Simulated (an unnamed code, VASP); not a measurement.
One calculation of ZnCd2Te3, two programs

```xyz
6
Lattice="5.2556 0.0000 0.0000 0.0000 5.2556 0.0000 0.0000 0.0000 10.9489" Properties=species:S:1:pos:R:3 pbc="T T T"
Zn    2.6278    2.6278    0.0000
Cd    2.6278    0.0000    0.0000
Cd    0.0000    2.6278    0.0000
Te    2.6278    2.6278    2.6717
Te    2.6278    2.6278    8.2771
Te    2.6278    2.6278    5.4744
```

Alike in both runs: functional PBE; k mesh 8 × 8 × 4; occupations gaussian, width 0.1 eV; no spin polarisation.

The unnamed code relaxed the structure, and its values are those at the end. VASP's run is a single point on that final structure, the one shown.

|  | VASP | unnamed code |
| --- | --- | --- |
| version | VASP 6.6.1 | unnamed code |
| potentials or method | VASP PAW PBE potentials, release 64 (Zn, Cd, Te) | scalar-relativistic, plane waves, PAW |
| plane-wave cutoff (eV) | 520 | 420 |
| valence electrons in the cell | 54 | 100 |

```csv
,VASP,unnamed code,unnamed code less VASP
gap on the k mesh at the Fermi level (eV),none,none,-
pressure (GPa),0.1,0.0,-0.05
rms of the force components (eV/Å),0.008,0.003,-0.0046
```

A gap of «none» marks a metal or a gap that the smearing closes. VASP's potentials hold 54 valence electrons a cell and the unnamed code's 100, so a difference there can come from the potentials and not from the codes.

Neither program's run includes spin-orbit coupling.

Run times:

|  | unnamed code | VASP |
| --- | --- | --- |
| wall time | 212 s | not given |
| run on | 1 thread | 1 core |
| processor | Arm Neoverse V1 | Intel Xeon 6975P-C (Granite Rapids) |
| launch command | `dft run input.yaml --threads 1 --pin off --max-ram 2560MiB --backend cpu --events-out ev --progress --plain --runs-dir out` | `mpirun -np 1 vasp_std > vasp.out` |

Each time is that of a single run on a shared host, so it is rough. The unnamed code's time covers its whole relaxation, of 4 steps. The unnamed code was a development build. These times show the scale of the cost.
